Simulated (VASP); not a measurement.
Ga: electric field gradients with PBE

Crystal: Ga.

```
Ga
1.0
     2.21024   -3.74595    0.00000
     2.21024    3.74595    0.00000
     0.00000    0.00000    4.51670
Ga
4
Direct
  0.15250 0.84750 0.07850
  0.65250 0.34750 0.42150
  0.84750 0.15250 0.92150
  0.34750 0.65250 0.57850
```

This cell differs from its parent crystal: equal xx and yy strain of -2 %.

```json
{
  "Program": "VASP 6.6.1",
  "Task": "electric field gradients",
  "Functional": "PBE",
  "Potentials or basis": "VASP PAW PBE potentials, release 64 (Ga_d)",
  "Cutoff": "400 eV",
  "k mesh": "9 × 9 × 8",
  "Occupations": "fermi-dirac, width 0.05 eV",
  "Spin": "no spin polarisation",
  "Dipole correction": "no",
  "Further INCAR settings": "ALGO = Normal; EDIFF = 1e-08; NBANDS = 34"
}
```

| Quantity | Value |
| --- | --- |
| Pressure | 4.8 GPa |
| Largest force | 0.546 eV/Å |
| Band gap on the k mesh | zero (bands 26 and 27 overlap by 1.27 eV) |
| Largest electric field gradient by atom | Ga -54.9 V/Å² |

Forces in eV/Å, atoms in the order of the input:
```
Ga   0.000 -0.523  0.157
Ga   0.000 -0.523 -0.157
Ga   0.000  0.523 -0.157
Ga   0.000  0.523  0.157
```

Stress tensor (GPa, compression positive):
```
3.50 0.00 0.00
0.00 8.06 0.00
0.00 0.00 2.85
```

Levels at points of the mesh, in eV from the Fermi level:
| k point | band 23 | band 24 | band 25 | band 26 | band 27 | band 28 | band 29 | band 30 |
| --- | --- | --- | --- | --- | --- | --- | --- | --- |
| (0.00, 0.00, 0.00) | -3.92 | -1.58 | -1.40 | -0.86 | 0.93 | 1.01 | 1.18 | 5.32 |
| (0.00, 0.00, 0.50) | -0.08 | -0.08 | 0.13 | 0.13 | 0.23 | 0.23 | 2.24 | 2.24 |

Electric field gradients, principal values (V/Å²):
```
atom   least  middle  greatest (by size)
1 Ga  26.902  28.028             -54.929
2 Ga  26.902  28.028             -54.929
3 Ga  26.902  28.028             -54.929
4 Ga  26.902  28.028             -54.929
```

Wall time 3.8 min on 1 thread of Oxide Virtual Turin-like Processor, with other jobs on the host, peak memory 0.23 GiB.

Caveat: the cell differs from its parent crystal (equal xx and yy strain of -2 %); the stress differs along the axes, from 3 to 8 GPa; without QUAD_EFG the Cq values of the log hold for a quadrupole moment of 1 mb, not for the nuclei.
